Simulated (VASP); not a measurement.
# Li3TeH (Pm-3m) in VASP: a series of runs, part 2 of 2

VASP 6.6.1. Earlier steps stand in the parts before.

**3. Single point, PBE**

This run uses another cell than the first one, of 14.80 Å³/atom.

File INCAR:

```
SYSTEM = Li3TeH
PREC     = Accurate       ! precision mode
ENCUT    = 750            ! plane-wave cutoff, eV
EDIFF    = 1E-6           ! SCF threshold, eV
ISMEAR   = 0              ! smearing method
SIGMA    = 0.01           ! smearing width, eV
LREAL    = .FALSE.        ! projectors in reciprocal space
LASPH    = .TRUE.         ! aspherical terms in the spheres
NELM     = 120            ! most SCF steps
ALGO     = Normal         ! electronic algorithm
ISIF     = 2              ! what is computed and relaxed
LWAVE    = .FALSE.        ! write WAVECAR
LCHARG   = .FALSE.        ! write CHGCAR
GGA      = PE             ! functional
NBANDS   = 16             ! bands
GGA_COMPAT= .FALSE.
```

File KPOINTS:

```
Automatic mesh
0
G
  6 6 6
  0 0 0
```

File POSCAR:

```
Li3TeH
1.0
    4.1981384178      0.0000000000      0.0000000000
    0.0000000000      4.1981384178      0.0000000000
    0.0000000000      0.0000000000      4.1981384178
Li Te H
3 1 1
Direct
    0.5000000000      0.0000000000      0.5000000000
    0.0000000000      0.5000000000      0.5000000000
    0.5000000000      0.5000000000      0.0000000000
    0.0000000000      0.0000000000      0.0000000000
    0.5000000000      0.5000000000      0.5000000000
```

Potentials or basis: VASP PAW PBE potentials, release 64 (Li_sv, Te, H).

Launch:

```
$ cat potpaw_PBE.64/Li_sv/POTCAR potpaw_PBE.64/Te/POTCAR potpaw_PBE.64/H/POTCAR > POTCAR
$ mpirun -np 1 vasp_std > vasp.out
```

OUTCAR:

```text
SYSTEM = Li3TeH
   PREC = Accurate
   ENCUT = 750
   EDIFF = 1E-6
   ISMEAR = 0
   LREAL = .FALSE.
   LASPH = .TRUE.
   NELM = 120
   ISIF = 2
   GGA = PE

 ion  position               nearest neighbor table
   1  0.500  0.000  0.500-   4 2.97   4 2.97   4 2.97   4 2.97
   2  0.000  0.500  0.500-   4 2.97   4 2.97   4 2.97   4 2.97
   3  0.500  0.500  0.000-   4 2.97   4 2.97   4 2.97   4 2.97
   4  0.000  0.000  0.000-   1 2.97   2 2.97   3 2.97   1 2.97   2 2.97   2 2.97   3 2.97   2 2.97
                             1 2.97   3 2.97   1 2.97   3 2.97
   5  0.500  0.500  0.500-

  LATTYP: Found a simple cubic cell.
 ALAT       =     4.1981384178

  Lattice vectors:

 A1 = (   4.1981384178,   0.0000000000,   0.0000000000)
 A2 = (   0.0000000000,   4.1981384178,   0.0000000000)
 A3 = (   0.0000000000,   0.0000000000,   4.1981384178)

Analysis of symmetry for initial positions (statically):
=====================================================================
[... 175 lines left out ...]

 val. band max:        3.4020070973   @ k =   0.5000   0.5000   0.0000
 cond. band min:       6.3060805420   @ k =   0.5000   0.5000   0.5000
 fundamental gap:      2.9040734447
 Fermi energy:         3.5847854037

 k-point     1 :       0.0000    0.0000    0.0000
  band No.  band energies     occupation
      1     -42.4213      2.00000
      2     -42.3951      2.00000
      3     -42.3951      2.00000
      4      -7.2664      2.00000
      5       0.5262      2.00000
      6       2.0163      2.00000
[... 357 lines left out ...]
      3     -42.4035      2.00000
      4      -6.1124      2.00000
      5      -0.1138      2.00000
      6       0.4204      2.00000
[... 8 lines left out ...]
     15      14.1229      0.00000
     16      16.5924      0.00000

------------------------ aborting loop because EDIFF is reached ----------------------------------------

  FORCE on cell =-STRESS in cart. coord.  units (eV):
  Direction    XX          YY          ZZ          XY          YZ          ZX
  --------------------------------------------------------------------------------------
  -------------------------------------------------------------------------------------
  Total       -0.1040654     -0.1040654     -0.1040654      0.0000000      0.0000000     -0.0000000
  in kB       -2.2534438     -2.2534438     -2.2534438      0.0000000      0.0000000     -0.0000000
  external PRESSURE =      -2.2534438 kB  Pullay stress =       0.0000000 kB

 VOLUME and BASIS-vectors are now :
 -----------------------------------------------------------------------------
  energy-cutoff  :      750.00
  volume of cell :       73.99
      direct lattice vectors                 reciprocal lattice vectors
     4.198138418  0.000000000  0.000000000     0.238200817  0.000000000  0.000000000
     0.000000000  4.198138418  0.000000000     0.000000000  0.238200817  0.000000000
     0.000000000  0.000000000  4.198138418     0.000000000  0.000000000  0.238200817

 POSITION                                       TOTAL-FORCE (eV/Angst)
 -----------------------------------------------------------------------------------
      2.09907      0.00000      2.09907         0.000000      0.000000      0.000000
      0.00000      2.09907      2.09907         0.000000      0.000000      0.000000
      2.09907      2.09907      0.00000         0.000000      0.000000      0.000000
      0.00000      0.00000      0.00000         0.000000      0.000000      0.000000
      2.09907      2.09907      2.09907         0.000000      0.000000      0.000000
 -----------------------------------------------------------------------------------
    total drift:                                0.000000      0.000000     -0.000000

  FREE ENERGIE OF THE ION-ELECTRON SYSTEM (eV)
  ---------------------------------------------------
  free  energy   TOTEN  =       -16.1218709487 eV

  energy  without entropy=      -16.1218709487  energy(sigma->0) =      -16.12187095
```

OSZICAR:

```text
N       E                     dE             d eps       ncg     rms          rms(c)
DAV:   1     0.715946190652E+02    0.71595E+02   -0.78246E+03   640   0.121E+03
DAV:   2    -0.520627669875E+01   -0.76801E+02   -0.72598E+02   800   0.266E+02
DAV:   3    -0.161618277192E+02   -0.10956E+02   -0.10841E+02  1264   0.519E+01
DAV:   4    -0.165647245063E+02   -0.40290E+00   -0.40278E+00   824   0.154E+01
DAV:   5    -0.165772166282E+02   -0.12492E-01   -0.12492E-01  1032   0.195E+00    0.464E+00
DAV:   6    -0.162193120126E+02    0.35790E+00   -0.16747E-01   760   0.206E+00    0.253E+00
DAV:   7    -0.161182481279E+02    0.10106E+00   -0.28304E-01   800   0.253E+00    0.579E-01
DAV:   8    -0.161224310405E+02   -0.41829E-02   -0.25398E-02   808   0.956E-01    0.217E-01
DAV:   9    -0.161218368712E+02    0.59417E-03   -0.21083E-03   872   0.325E-01    0.702E-02
DAV:  10    -0.161218708911E+02   -0.34020E-04   -0.38887E-04   904   0.107E-01    0.479E-02
DAV:  11    -0.161218851903E+02   -0.14299E-04   -0.86590E-05   864   0.509E-02    0.284E-02
DAV:  12    -0.161218710918E+02    0.14098E-04   -0.25761E-05   768   0.307E-02    0.492E-03
DAV:  13    -0.161218709487E+02    0.14310E-06   -0.37113E-06   928   0.877E-03
   1 F= -.16121871E+02 E0= -.16121871E+02  d E =-.638831-149
```

Run time: 33 s. Hardware: 1 thread of Intel Xeon 8481C, shared host; peak memory 0.26 GiB.

What came out:

* Free energy: -16.1219 eV
* Pressure: -0.2 GPa
* Band gap on the k mesh: 2.90 eV (least direct gap 3.69 eV)

Caveat: spin-orbit coupling is left out, which moves the levels of the heavy elements.
